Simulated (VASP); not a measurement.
The system is ZrS2.

```xyz
3
Lattice="3.6914 0.0000 0.0000 -1.8457 3.1968 0.0000 0.0000 0.0000 6.0411" Properties=species:S:1:pos:R:3 pbc="T T T"
Zr    0.0000    0.0000    0.0000
S     0.0000    2.1312    1.4372
S     1.8457    1.0656    4.6038
```

Base run:

| Property | Result |
| --- | --- |
| Program | VASP 6.6.1 |
| Functional | PBEsol |
| Potentials or basis | VASP PAW PBE potentials, release 64 (Zr_sv, S) |
| Cutoff | 500 eV |
| k mesh | 8 × 8 × 5 |
| Occupations | fermi-dirac, width 0.05 eV |
| Spin | no spin polarisation |

Its results: band gap on the k mesh 0.99 eV (least direct gap 1.59 eV); pressure -2.5 GPa; largest force 0.135 eV/Å.

Question: The run is repeated on the same cell with these changes: functional from PBEsol to PBE; occupations from fermi-dirac, width 0.05 eV to gaussian, width 0.012 eV. What comes out?

Answer: Band gap on the k mesh 1.06 eV (least direct gap 1.64 eV); pressure 0.5 GPa; largest force 0.051 eV/Å.

Caveats: this functional lacks dispersion, which binds layers or chains, so the pressure and a relaxed spacing across them are unreliable; the PAW data sets were made with another functional, which shifts forces and pressure a little (at least some runs).

A k mesh can miss the band edges.

Wall time of the runs with 3 atoms in the input: PBEsol single point, 52 s; PBE single point, 53 s. They ran on one MPI rank of Intel Xeon Platinum 8259CL (Skylake/Cascade Lake). Launch command: `mpirun -np 1 vasp_std > vasp.out`. Each time covers all that its run computed. The hosts were shared, so the times are rough.
